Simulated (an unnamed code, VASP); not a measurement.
# One calculation of BN, two programs

INCAR

```
SYSTEM = BN
ALGO = Normal
EDIFF = 1E-6
ENCUT = 520
GGA = CA
ISIF = 2
ISMEAR = 0
LASPH = .TRUE.
LCHARG = .FALSE.
LREAL = .FALSE.
LWAVE = .FALSE.
NBANDS = 16
NELM = 80
PREC = Accurate
SIGMA = 0.05
```

The input KPOINTS:

```
k-points
0
G
  12 12 4
  0 0 0
```

File POSCAR:

```
BN
1.0
    2.5466574828      0.0000000000      0.0000000000
   -1.2733287414      2.2054700748      0.0000000000
    0.0000000000      0.0000000000      6.6474653281
B N
2 2
Direct
    0.3333333333      0.6666666667      0.2500000000
    0.6666666667      0.3333333333      0.7500000000
    0.3333333333      0.6666666667      0.7500000000
    0.6666666667      0.3333333333      0.2500000000
```

Input for the unnamed code:

```yaml
crystal:
  lattice:
    - [2.5466574828, 0.0, 0.0]
    - [-1.2733287414, 2.2054700748, 0.0]
    - [0.0, 0.0, 6.6474653281]
  atoms:
    - { symbol: B, position: [0.3333333333, 0.6666666667, 0.25] }
    - { symbol: B, position: [0.6666666667, 0.3333333333, 0.75] }
    - { symbol: "N", position: [0.3333333333, 0.6666666667, 0.75] }
    - { symbol: "N", position: [0.6666666667, 0.3333333333, 0.25] }
basis:
  ecutwfc: 520.0
kpoints:
  mp_grid: { grid: [12, 12, 4] }
hamiltonian:
  xc: lda
  pseudopotentials: { kind: paw, paw: { folder: soft_1 } }
scf:
  occupations: { method: gaussian, width: 0.05 }
output:
  forces: true
  stress: true
  eigenvalues: true
```

Alike in both runs: task single point; functional LDA; k mesh 12 × 12 × 4; occupations gaussian, width 0.05 eV; no spin polarisation.

|  | VASP | unnamed code |
| --- | --- | --- |
| version | VASP 6.6.1 | unnamed code |
| potentials or method | VASP PAW LDA potentials, release 64 (B, N), cutoff 520 eV | scalar-relativistic, plane waves, PAW |
| valence electrons in the cell | 16 | 16 |

VASP gave:

```
gap on the k mesh at the Fermi level (eV)                     : 3.99
least direct gap on the mesh (eV)                             : 4.37
pressure (GPa)                                                : -15.2
traceless stress, the component that is largest in VASP (GPa) : 14.41
```

Q: Which values does the unnamed code return?

A: gap on the k mesh at the Fermi level (eV): 4.00; least direct gap on the mesh (eV): 4.38; pressure (GPa): -15.8; traceless stress, the component that is largest in VASP (GPa): 15.12.

LDA's correlation is that of Perdew and Zunger in VASP and of Perdew and Wang (1992) in the unnamed code.

Cost of the runs:

- unnamed code: 1.2 s of wall time on 1 thread of an Intel Xeon 6975P-C (Granite Rapids), started by `dft run input.yaml --threads 1 --pin off --max-ram 2048MiB --backend cpu --events-out ev --progress --plain --runs-dir out`.

Each run was timed once on a shared host, so it is rough. A time includes anything else that the run computed. The unnamed code was a development build. These times show the scale of the cost.
